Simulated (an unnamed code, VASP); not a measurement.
## Two plane-wave programs on SnSe

```xyz
2
Lattice="0.0000 2.9849 2.9849 2.9849 0.0000 2.9849 2.9849 2.9849 0.0000" Properties=species:S:1:pos:R:3 pbc="T T T"
Sn    0.0000    0.0000    0.0000
Se    2.9849    2.9849    2.9849
```

Alike in both runs: task single point; functional PBE-based screened hybrid with a share of 0.35 of exact exchange and HFSCREEN = 0.1; k mesh 4 × 4 × 4; no spin polarisation.

|  | VASP | unnamed code |
| --- | --- | --- |
| version | VASP 6.6.1 | unnamed code |
| potentials or method | VASP PAW PBE potentials, release 64 (Sn_d, Se) | plane waves |
| plane-wave cutoff (eV) | 520 | 420 |
| occupations | gaussian, width 0.01 eV | fixed |
| valence electrons in the cell | 20 | 30 |

|  | VASP | unnamed code | unnamed code less VASP |
| --- | --- | --- | --- |
| gap on the k mesh at the Fermi level (eV) | 0.82 | 0.73 | -0.087 |
| pressure (GPa) | -1.6 | -1.3 | +0.31 |

VASP's potentials were made for PBE, not for PBE-based screened hybrid. VASP's potentials hold 20 valence electrons a cell and the unnamed code's 30, so a difference there can come from the potentials and not from the codes. The unnamed code's warnings: stress exchange threshold loose, stress scf threshold loose.

The k mesh is coarse, so the values compare programs but aren't converged.

Time and hardware:

- unnamed code: 6.5 s of wall time on 4 threads (processor not recorded), started by `dft run input.yaml --threads 4 --pin off --max-ram 3686MiB --backend cpu --events-out ev --progress --plain --runs-dir out`.

Each run was timed once on a shared host, so it is rough. A run may also have computed things that aren't shown. The unnamed code was a development build.
